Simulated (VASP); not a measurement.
The system is Mg3ZrN.

```xyz
5
Lattice="4.2100 0.0000 0.0000 0.0000 4.2100 0.0000 0.0000 0.0000 4.2100" Properties=species:S:1:pos:R:3 pbc="T T T"
Mg    2.1050    0.0000    2.1050
Mg    0.0000    2.1050    2.1050
Mg    2.1050    2.1050    0.0000
Zr    0.0000    0.0000    0.0000
N     2.1050    2.1050    2.1050
```

```yaml
Program: VASP 6.6.1
Task: relaxation of cell and atoms
Functional: PBE
Potentials_or_basis: VASP PAW PBE potentials, release 64 (Mg, Zr_sv, N)
Cutoff: 600 eV
k_mesh: 4 × 4 × 4
Occupations: gaussian, width 0.2 eV
Spin: no spin polarisation
```

At the start: pressure 16.3 GPa; volume 14.92 Å³/atom.

**Question.** Where does the relaxation end?

**Answer.** Over 3 steps the energy falls by 116.9 meV/atom and the volume is 17.52 Å³/atom (+17.4 %); space group Pm-3m (No. 221, to 0.1 Å) before and after.

The path:
| step | energy change (eV) | largest force (eV/Å) | pressure (GPa) | volume (Å³) |
| --- | --- | --- | --- | --- |
| 1 | 0.0000 | 0.0000 | 16.30 | 74.62 |
| 2 | -0.5353 | 0.0000 | -3.35 | 92.25 |
| 3 | -0.5845 | 0.0000 | 0.09 | 87.62 |

Final structure:
```xyz
5
Lattice="4.4415 0.0000 0.0000 0.0000 4.4415 0.0000 0.0000 0.0000 4.4415" Properties=species:S:1:pos:R:3 pbc="T T T"
Mg    2.2208    0.0000    2.2208
Mg    0.0000    2.2208    2.2208
Mg    2.2208    2.2208    0.0000
Zr    0.0000    0.0000    0.0000
N     2.2208    2.2208    2.2208
```

Caveat: the k points lie up to 0.35 Å⁻¹ apart in the final cell, too coarse for converged energies and pressures of a metal; the volume moved by over 15 % at a fixed basis, so the end points are rough.

Cost: the PBE cell relaxation behind this (5 atoms in its input) took 65 s of wall time on one MPI rank of Intel Xeon 8481C. Launch command: `mpirun -np 1 vasp_std > vasp.out`. The host was shared with other jobs.
